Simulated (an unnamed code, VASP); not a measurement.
Zr3CdC: VASP beside the unnamed code

INCAR

```
  PREC = Accurate
  ENCUT = 520
  EDIFF = 1E-6
  ISMEAR = 0
  SIGMA = 0.1
  LREAL = F
  LASPH = T
  NELM = 80
  ALGO = Normal
  ISIF = 2
  LWAVE = F
  LCHARG = F
  GGA = PE
  NBANDS = 34
```

KPOINTS

```
regular mesh
0
Gamma
  8 8 8
```

The input POSCAR:

```
Zr3CdC
1.0
    4.6173754840      0.0000000000      0.0000000000
    0.0000000000      4.6173754840      0.0000000000
    0.0000000000      0.0000000000      4.6173754840
Zr Cd C
3 1 1
Direct
    0.0000000000      0.5000000000      0.5000000000
    0.5000000000      0.0000000000      0.5000000000
    0.5000000000      0.5000000000      0.0000000000
    0.0000000000      0.0000000000      0.0000000000
    0.5000000000      0.5000000000      0.5000000000
```

Input for the unnamed code:

```yaml
crystal:
  lattice:
    - [4.617375484, 0.0, 0.0]
    - [0.0, 4.617375484, 0.0]
    - [0.0, 0.0, 4.617375484]
  atoms:
    - { symbol: Zr, position: [0.0, 0.5, 0.5] }
    - { symbol: Zr, position: [0.5, 0.0, 0.5] }
    - { symbol: Zr, position: [0.5, 0.5, 0.0] }
    - { symbol: Cd, position: [0.0, 0.0, 0.0] }
    - { symbol: C, position: [0.5, 0.5, 0.5] }
basis:
  ecutwfc: 420
kpoints:
  mp_grid: { grid: [8, 8, 8] }
hamiltonian:
  xc: pbe
scf:
  occupations: { method: gaussian, width: 0.1 }
output:
  forces: true
  stress: true
  eigenvalues: true
```

Alike in both runs: task single point; functional PBE; k mesh 8 × 8 × 8; occupations gaussian, width 0.1 eV; no spin polarisation.

```csv
,VASP,unnamed code
version,VASP 6.6.1,unnamed code
potentials or method,"VASP PAW PBE potentials, release 64 (Zr_sv, Cd, C)","scalar-relativistic, plane waves, PAW"
plane-wave cutoff (eV),520,420
valence electrons in the cell,52,60
```

The unnamed code gave:

```
gap on the k mesh at the Fermi level (eV) : none
pressure (GPa)                            : -3.6
```

Problem. Which values does VASP return?

Solution. gap on the k mesh at the Fermi level (eV): none; pressure (GPa): -3.5.

A gap of «none» marks a metal or a gap that the smearing closes. VASP's potentials hold 52 valence electrons a cell and the unnamed code's 60, so a difference there can come from the potentials and not from the codes.

Time and hardware:

|  | VASP | unnamed code |
| --- | --- | --- |
| wall time | not given | 1.8 s |
| run on | 1 core | 1 thread |
| processor | Intel Xeon 6975P-C (Granite Rapids) | AMD EPYC 9R45 (Zen 5) |
| launch command | `mpirun -np 1 vasp_std > vasp.out` | `dft run input.yaml --threads 1 --pin off --max-ram 2048MiB --backend cpu --events-out ev --progress --plain --runs-dir out` |

Each run was timed once on a shared host, so it is rough. A run may also have computed things that aren't shown. The unnamed code was a development build. These times show the scale of the cost.
